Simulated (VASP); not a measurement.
A run of VASP 6.6.1 is set up as follows.

The input INCAR:

```
SYSTEM = ScSb2P3
PREC = Accurate
ENCUT = 500
EDIFF = 1E-6
ISMEAR = 0
SIGMA = 0.1
LREAL = .FALSE.
LASPH = .TRUE.
NELM = 120
ALGO = Normal
ISIF = 2
LWAVE = .FALSE.
LCHARG = .FALSE.
GGA = PE
NBANDS = 27
GGA_COMPAT = .FALSE.
```

File KPOINTS:

```
regular mesh
0
G
  6 6 4
  0 0 0
```

File POSCAR:

```
ScSb2P3
1.0
    5.3058814794      0.0000000000      0.0000000000
   -2.6529407397      4.5950281507      0.0000000000
    0.0000000000      0.0000000000      5.3374816506
Sc Sb P
1 2 3
Direct
    0.0000000000      0.0000000000      0.0000000000
    0.6666666667      0.3333333333      0.0000000000
    0.3333333333      0.6666666667      0.0000000000
    0.5000000000      0.0000000000      0.5000000000
    0.5000000000      0.5000000000      0.5000000000
    0.0000000000      0.5000000000      0.5000000000
```

Potentials or basis: VASP PAW PBE potentials, release 64 (Sc_sv, Sb, P).

Run with:

```console
$ cat potpaw_PBE.64/Sc_sv/POTCAR potpaw_PBE.64/Sb/POTCAR potpaw_PBE.64/P/POTCAR > POTCAR
$ mpirun -np 1 vasp_std > vasp.out
```

Problem. Predict the pressure.

Solution. -0.1 GPa.

Problem. Predict the band gap on the k mesh.

Solution. Zero (bands 18 and 19 overlap by 0.86 eV).

Stress tensor (GPa, compression positive):
```
-0.03  0.00  0.00
 0.00 -0.03  0.00
 0.00  0.00 -0.11
```

Caveat: spin-orbit coupling is left out, which moves the levels of the heavy elements.

Time and hardware: the PBE single point behind this (6 atoms in its input) needed 48 s of wall time on one MPI rank of AMD EPYC 9R45 (Zen 5). The host was shared with other jobs.
